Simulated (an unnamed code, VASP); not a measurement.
# WCl: VASP beside the unnamed code

```
CELL_PARAMETERS angstrom
3.70308 0.00000 0.00000
0.00000 3.70308 0.00000
0.00000 0.00000 3.70308
ATOMIC_POSITIONS crystal
W 0.50000 0.50000 0.50000
Cl 0.00000 0.00000 0.00000
```

Change from the starting cell: species swapped into the YbAg type (Pm-3m, No. 221).

Alike in both runs: task relaxation of cell and atoms; functional PBE; k mesh 5 × 5 × 5; occupations gaussian, width 0.2 eV; no spin polarisation.

|  | VASP | unnamed code |
| --- | --- | --- |
| version | VASP 6.6.1 | unnamed code |
| potentials or method | VASP PAW PBE potentials, release 64 (W_sv, Cl), cutoff 500 eV | scalar-relativistic, plane waves, PAW |
| valence electrons in the cell | 21 | 21 |

The unnamed code gave:

| Quantity | Value |
| --- | --- |
| gap on the k mesh at the Fermi level, each at its own relaxed structure (eV) | none |
| relaxed volume (Å³/atom) | 14.74 |
| relaxed cell length with the largest relative difference (Å) | 3.089 |

Problem. Estimate VASP's values.

Solution. gap on the k mesh at the Fermi level, each at its own relaxed structure (eV): none; relaxed volume (Å³/atom): 14.79; relaxed cell length with the largest relative difference (Å): 3.093.

A gap of «none» marks a metal or a gap that the smearing closes.

Neither program's run includes spin-orbit coupling. Noted on VASP's run: the volume moved by over 15 %.

Time and hardware:

- unnamed code: 5 s of wall time on 1 thread of an Arm Neoverse V2, started by `dft run input.yaml --threads 1 --pin off --max-ram 2560MiB --backend cpu --events-out ev --progress --plain --runs-dir out`.

Each time is that of a single run on a shared host, so it is rough. The unnamed code's time covers its whole relaxation, of 7 steps. The unnamed code was a development build. These times show the scale of the cost.
